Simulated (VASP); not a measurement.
# Sn3Te (Fm-3m) in VASP: single point with PBEsol

Aim: the single point of Sn3Te with PBEsol.

All numbers are computed with VASP 6.6.1; they aren't measurements. Logs are shortened: lines on timing, memory, paths and dates and some standing lists are left out, and cuts for length are marked.

## Step 1: The cell of the first run

The structure is cubic, space group Fm-3m (No. 225). The conventional cell has a = 7.537 Å, b = 7.537 Å, c = 7.537 Å, α = 90.00°, β = 90.00°, γ = 90.00°. Te (site symmetry m-3m) has 14 Sn at 3.26 to 3.77 Å within 4.3 Å. Sn (site symmetry m-3m) has 8 Sn at 3.26 Å and 6 Te at 3.77 Å within 4.3 Å. Sn (site symmetry -43m) has 4 Te at 3.26 Å and 10 Sn at 3.26 to 3.77 Å within 4.3 Å.

## Step 2: Single point, PBEsol

The input, INCAR:

```
SYSTEM = Sn3Te
ALGO = Normal
EDIFF = 1E-6
ENCUT = 500
GGA = PS
GGA_COMPAT = .FALSE.
ISIF = 2
ISMEAR = -1
LASPH = .TRUE.
LCHARG = .FALSE.
LREAL = .FALSE.
LWAVE = .FALSE.
NBANDS = 32
NELM = 120
PREC = Accurate
SIGMA = 0.05
```

The input, KPOINTS:

```
k-points
0
G
  6 6 6
  0 0 0
```

The input, POSCAR:

```
Sn3Te
1.0
    0.0000000000      3.7685880258      3.7685880258
    3.7685880258      0.0000000000      3.7685880258
    3.7685880258      3.7685880258      0.0000000000
Te Sn
1 3
Direct
    0.0000000000      0.0000000000      0.0000000000
    0.5000000000      0.5000000000      0.5000000000
    0.2500000000      0.2500000000      0.2500000000
    0.7500000000      0.7500000000      0.7500000000
```

Potentials or basis: VASP PAW PBE potentials, release 64 (Te, Sn_d).

On the command line:

```sh
$ cat potpaw_PBE.64/Te/POTCAR potpaw_PBE.64/Sn_d/POTCAR > POTCAR
$ mpirun -np 1 vasp_std > vasp.out
```

OUTCAR:

```text
SYSTEM = Sn3Te
   EDIFF = 1E-6
   ENCUT = 500
   GGA = PS
   ISIF = 2
   ISMEAR = -1
   LASPH = .TRUE.
   LREAL = .FALSE.
   NELM = 120
   PREC = Accurate

 ion  position               nearest neighbor table
   1  0.000  0.000  0.000-   4 3.26   4 3.26   4 3.26   3 3.26   4 3.26   3 3.26   3 3.26   3 3.26

   2  0.500  0.500  0.500-   3 3.26   3 3.26   3 3.26   3 3.26   4 3.26   4 3.26   4 3.26   4 3.26

   3  0.250  0.250  0.250-   1 3.26   1 3.26   1 3.26   1 3.26   2 3.26   2 3.26   2 3.26   2 3.26

   4  0.750  0.750  0.750-   2 3.26   2 3.26   2 3.26   1 3.26   2 3.26   1 3.26   1 3.26   1 3.26

  LATTYP: Found a face centered cubic cell.
 ALAT       =     7.5371760516

  Lattice vectors:

 A1 = (   0.0000000000,   3.7685880258,   3.7685880258)
 A2 = (   3.7685880258,   0.0000000000,   3.7685880258)
 A3 = (   3.7685880258,   3.7685880258,   0.0000000000)

Analysis of symmetry for initial positions (statically):
=====================================================================
 Subroutine PRICEL returns:
 Original cell was already a primitive cell.

 Routine SETGRP: Setting up the symmetry group for a
 face centered cubic supercell.

 Subroutine GETGRP returns: Found 48 space group operations
 (whereof 48 operations were pure point group operations)
 out of a pool of 48 trial point group operations.

The static configuration has the point symmetry O_h .

Analysis of symmetry for dynamics (positions and initial velocities):
=====================================================================
 Subroutine PRICEL returns:
 Original cell was already a primitive cell.

 Routine SETGRP: Setting up the symmetry group for a
 face centered cubic supercell.

 Subroutine GETGRP returns: Found 48 space group operations
 (whereof 48 operations were pure point group operations)
 out of a pool of 48 trial point group operations.

The dynamic configuration has the point symmetry O_h .

 Subroutine INISYM returns: Found 48 space group operations
 (whereof 48 operations are pure point group operations),
 and found     1 'primitive' translations

----------------------------------------------------------------------------------------

                                     Primitive cell

  volume of cell :     107.0449

  direct lattice vectors                    reciprocal lattice vectors
     0.000000000  3.768588026  3.768588026    -0.132675686  0.132675686  0.132675686
     3.768588026  0.000000000  3.768588026     0.132675686 -0.132675686  0.132675686
     3.768588026  3.768588026  0.000000000     0.132675686  0.132675686 -0.132675686

  length of vectors
     5.329588297  5.329588297  5.329588297     0.229801028  0.229801028  0.229801028

  position of ions in fractional coordinates (direct lattice)
     0.000000000  0.000000000  0.000000000
     0.500000000  0.500000000  0.500000000
     0.250000000  0.250000000  0.250000000
     0.750000000  0.750000000  0.750000000

  ion indices of the primitive-cell ions
   primitive index   ion index
                 1           1
                 2           2
                 3           3
                 4           4

----------------------------------------------------------------------------------------

 KPOINTS: k-points

Automatic generation of k-mesh.
 Grid dimensions read from file:
 generate k-points for:    6    6    6

 Generating k-lattice:

  Cartesian coordinates                     Fractional coordinates (reciprocal lattice)
    -0.022112614  0.022112614  0.022112614     0.166666667  0.000000000  0.000000000
     0.022112614 -0.022112614  0.022112614     0.000000000  0.166666667  0.000000000
     0.022112614  0.022112614 -0.022112614     0.000000000  0.000000000  0.166666667

  Length of vectors
     0.038300171  0.038300171  0.038300171

  Shift w.r.t. Gamma in fractional coordinates (k-lattice)
     0.000000000  0.000000000  0.000000000

 Subroutine IBZKPT returns following result:
 ===========================================

 Found     16 irreducible k-points:

 Following reciprocal coordinates:
            Coordinates               Weight
  0.000000  0.000000  0.000000      1.000000
  0.166667  0.000000  0.000000      8.000000
  0.333333  0.000000  0.000000      8.000000
  0.500000  0.000000  0.000000      4.000000
  0.166667  0.166667  0.000000      6.000000
  0.333333  0.166667  0.000000     24.000000
[... 8 lines left out ...]
 -0.333333  0.333333  0.166667     24.000000
 -0.333333  0.500000  0.166667     12.000000
   k-points           NKPTS =     16   k-points in BZ     NKDIM =     16   number of bands    NBANDS=     32
   number of dos      NEDOS =    301   number of ions     NIONS =      4
   total plane-waves  NPLWV =  64000
   dimension x,y,z NGX =    40 NGY =   40 NGZ =   40
   dimension x,y,z NGXF=    80 NGYF=   80 NGZF=   80
   ions per type =               1   3
   NGX,Y,Z   is equivalent  to a cutoff of  12.48, 12.48, 12.48 a.u.
   NGXF,Y,Z  is equivalent  to a cutoff of  24.95, 24.95, 24.95 a.u.
 SYSTEM =  Sn3Te
   PREC   = accura    normal or accurate (medium, high low for compatibility)
   ISTART =      0    job   : 0-new  1-cont  2-samecut
   ICHARG =      2    charge: 1-file 2-atom 10-const
   ISPIN  =      1    spin polarized calculation?
   LNONCOLLINEAR =      F non collinear calculations
   LSORBIT =      F    spin-orbit coupling
   LASPH  =      T    aspherical Exc in radial PAW
   ENCUT  =  500.0 eV  36.75 Ry    6.06 a.u.   9.72  9.72  9.72*2*pi/ulx,y,z
   NELM   =    120;   NELMIN=  2; NELMDL= -5     # of ELM steps
   EDIFF  = 0.1E-05   stopping-criterion for ELM
   LREAL  =      F    real-space projection
   EDIFFG = 0.1E-04   stopping-criterion for IOM
   NSW    =      0    number of steps for IOM
   IBRION =     -1    ionic relax: 0-MD 1-quasi-New 2-CG
   NFREE  =      0    steps in history (QN), initial steepest desc. (CG)
   ISIF   =      2    stress and relaxation
   ISYM   =      2    0-nonsym 1-usesym 2-fastsym
   POTIM  = 0.5000    time-step for ionic-motion
   TEBEG  =    0.0;   TEEND  =   0.0 temperature during run
   PSTRESS=    0.0 pullay stress
   NELECT =      48.0000    total number of electrons
   NUPDOWN=      -1.0000    fix difference up-down
   EMIN   =  10.00;   EMAX   =-10.00  energy-range for DOS
   EFERMI =   0.00;   METHOD = LEGACY
   ISMEAR =    -1;   SIGMA  =   0.05  broadening in eV -4-tet -1-fermi 0-gaus
   EFERMI_NEDOS =   21; number of points for ismear=-14 and -15
   IALGO  =     38    algorithm
   IMIX   =      4    mixing-type and parameters
     AMIX     =   0.40;   BMIX     =  1.00
     AMIX_MAG =   1.60;   BMIX_MAG =  1.00
  volume/ion in A,a.u.               =      26.76       180.59
  Fermi-wavevector in a.u.,A,eV,Ry     =   1.253045  2.367911 21.362795  1.570121
  Thomas-Fermi vector in A             =   2.386916
   LORBIT       =      0    0 simple, 1 ext, 2 COOP (PROOUT), +10 PAW based schemes
   GGA     = PS    functional components
   LHFCALC =     F    Hartree Fock is set to
   AEXX    =    0.0000 exact exchange contribution
   IVDW    =     0    specifies the selected vdW correction
   LEPSILON=     F    determine dielectric tensor
   LRPA    =     F    only Hartree local field effects (RPA)
 non-spin polarized calculation
  energy-cutoff  :      500.00
  volume of cell :      107.04
 maximum number of plane-waves:      2764
   NGX = 19   NGY = 19   NGZ = 19

 number of electron      48.0000011 magnetization

 Free energy of the ion-electron system (eV)
  ---------------------------------------------------
  ext. energy  EPLUGINS =         0.00000000
  ---------------------------------------------------
  free energy    TOTEN  =       -16.13749022 eV

  energy without entropy =      -16.09567903  energy(sigma->0) =      -16.11658462

 E-fermi :   8.3317     XC(G=0): -10.5440

 val. band max:        8.3058528376   @ k =  -0.3333   0.3333   0.1667
 cond. band min:       8.3366729192   @ k =   0.3333   0.1667   0.0000
 fundamental gap:      0.0308200816
 Fermi energy:         8.3316548118

 k-point     1 :       0.0000    0.0000    0.0000
  band No.  band energies     occupation
      1     -13.2703      2.00000
      2     -13.2703      2.00000
      3     -13.2451      2.00000
      4     -13.2451      2.00000
      5     -13.2451      2.00000
      6     -13.2325      2.00000
[... 24 lines left out ...]
     31      15.1425      0.00000
     32      15.1425      0.00000

 k-point     2 :       0.1667    0.0000    0.0000
  band No.  band energies     occupation
      1     -13.2634      2.00000
      2     -13.2634      2.00000
      3     -13.2545      2.00000
      4     -13.2487      2.00000
      5     -13.2487      2.00000
      6     -13.2302      2.00000
[... 24 lines left out ...]
     31      13.4877      0.00000
     32      14.6104      0.00000

 k-point     3 :       0.3333    0.0000    0.0000
  band No.  band energies     occupation
      1     -13.2547      2.00000
      2     -13.2547      2.00000
      3     -13.2535      2.00000
      4     -13.2450      2.00000
      5     -13.2450      2.00000
      6     -13.2271      2.00000
[... 24 lines left out ...]
     31      12.8938      0.00000
     32      14.5408      0.00000

 k-point     4 :       0.5000    0.0000    0.0000
  band No.  band energies     occupation
      1     -13.2573      2.00000
      2     -13.2573      2.00000
      3     -13.2428      2.00000
      4     -13.2294      2.00000
      5     -13.2259      2.00000
      6     -13.2259      2.00000
[... 374 lines left out ...]
     31      13.1925      0.00000
     32      14.3874      0.00000

 k-point    15 :      -0.3333    0.3333    0.1667
  band No.  band energies     occupation
      1     -13.2555      2.00000
      2     -13.2551      2.00000
      3     -13.2464      2.00000
      4     -13.2417      2.00000
      5     -13.2377      2.00000
      6     -13.2355      2.00000
[... 24 lines left out ...]
     31      13.3634      0.00000
     32      15.9689      0.00000

 k-point    16 :      -0.3333    0.5000    0.1667
  band No.  band energies     occupation
      1     -13.2567      2.00000
      2     -13.2550      2.00000
      3     -13.2510      2.00000
      4     -13.2452      2.00000
      5     -13.2442      2.00000
      6     -13.2343      2.00000
[... 24 lines left out ...]
     31      12.7485      0.00000
     32      15.1448      0.00000

------------------------ aborting loop because EDIFF is reached ----------------------------------------

  FORCE on cell =-STRESS in cart. coord.  units (eV):
  Direction    XX          YY          ZZ          XY          YZ          ZX
  --------------------------------------------------------------------------------------
  -------------------------------------------------------------------------------------
  Total       -0.3498200     -0.3498200     -0.3498200      0.0000000      0.0000000      0.0000000
  in kB       -5.2358749     -5.2358749     -5.2358749      0.0000000      0.0000000      0.0000000
  external PRESSURE =      -5.2358749 kB  Pullay stress =       0.0000000 kB

 VOLUME and BASIS-vectors are now :
 -----------------------------------------------------------------------------
  energy-cutoff  :      500.00
  volume of cell :      107.04
      direct lattice vectors                 reciprocal lattice vectors
     0.000000000  3.768588026  3.768588026    -0.132675686  0.132675686  0.132675686
     3.768588026  0.000000000  3.768588026     0.132675686 -0.132675686  0.132675686
     3.768588026  3.768588026  0.000000000     0.132675686  0.132675686 -0.132675686

 POSITION                                       TOTAL-FORCE (eV/Angst)
 -----------------------------------------------------------------------------------
      0.00000      0.00000      0.00000         0.000000     -0.000000      0.000000
      3.76859      3.76859      3.76859         0.000000     -0.000000      0.000000
      1.88429      1.88429      1.88429        -0.000000     -0.000000     -0.000000
      5.65288      5.65288      5.65288         0.000000      0.000000      0.000000
 -----------------------------------------------------------------------------------
    total drift:                               -0.000000     -0.000000      0.000000

  FREE ENERGIE OF THE ION-ELECTRON SYSTEM (eV)
  ---------------------------------------------------
  free  energy   TOTEN  =       -16.1374902178 eV

  energy  without entropy=      -16.0956790312  energy(sigma->0) =      -16.11658462
```

It took 54 s on 1 thread of Intel Xeon (Emerald Rapids), shared host; peak memory 0.25 GiB.

Results:

| Quantity | Value |
| --- | --- |
| Free energy | -16.1375 eV |
| Pressure | -0.5 GPa |
| Band gap on the k mesh | zero (bands 24 and 25 overlap by 2.67 eV) |

Caveat: the PAW data sets were made with another functional, which shifts forces and pressure a little; spin-orbit coupling is left out, which moves the levels of the heavy elements.

The gap in the log of VASP goes by the Fermi energy; the results here count the filled bands.